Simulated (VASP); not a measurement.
Input of a VASP 6.6.1 run:

Contents of INCAR:

```
PREC     = Accurate       # precision mode
ENCUT    = 500            # plane-wave cutoff, eV
EDIFF    = 1E-6           # SCF threshold, eV
ISMEAR   = 1              # smearing method
SIGMA    = 0.1            # smearing width, eV
LREAL    = False          # projectors in reciprocal space
LASPH    = True           # aspherical terms in the spheres
NELM     = 120            # most SCF steps
ALGO     = Normal         # electronic algorithm
ISIF     = 2              # what is computed and relaxed
LWAVE    = False          # write WAVECAR
LCHARG   = False          # write CHGCAR
GGA      = PS             # functional
NBANDS   = 16             # bands
GGA_COMPAT= False
```

KPOINTS

```
Automatic mesh
0
Gamma
  6 6 2
```

POSCAR

```
Se
1.0
    4.2964150000      0.0000000000      0.0000000000
   -2.1482080000      3.7208050000      0.0000000000
    0.0000000000      0.0000000000     10.5274100000
Se
3
Direct
    0.3333333333      0.6666666667      0.1732380000
    0.6666666667      0.3333333333      0.8267620000
    0.0000000000      0.0000000000      0.5000000000
```

Potentials or basis: VASP PAW PBE potentials, release 64 (Se).

Command:

```bash
$ cat potpaw_PBE.64/Se/POTCAR > POTCAR
$ mpirun -np 1 vasp_std > vasp.out
```

(1) Predict the band gap on the k mesh.

(2) What does it give for the pressure?

Answers

(1) zero (bands 9 and 10 overlap by 0.52 eV).

(2) -5.5 GPa.

Caveat: the cell stands under tension; the PAW data sets were made with another functional, which shifts forces and pressure a little; this functional lacks dispersion, which binds layers or chains, so the pressure and a relaxed spacing across them are unreliable.

Time and hardware: the PBEsol single point behind this (3 atoms in its input) took 19 s on one MPI rank of Intel Xeon Platinum 8488C (Sapphire Rapids). The host was shared with other jobs, which can slow a run.
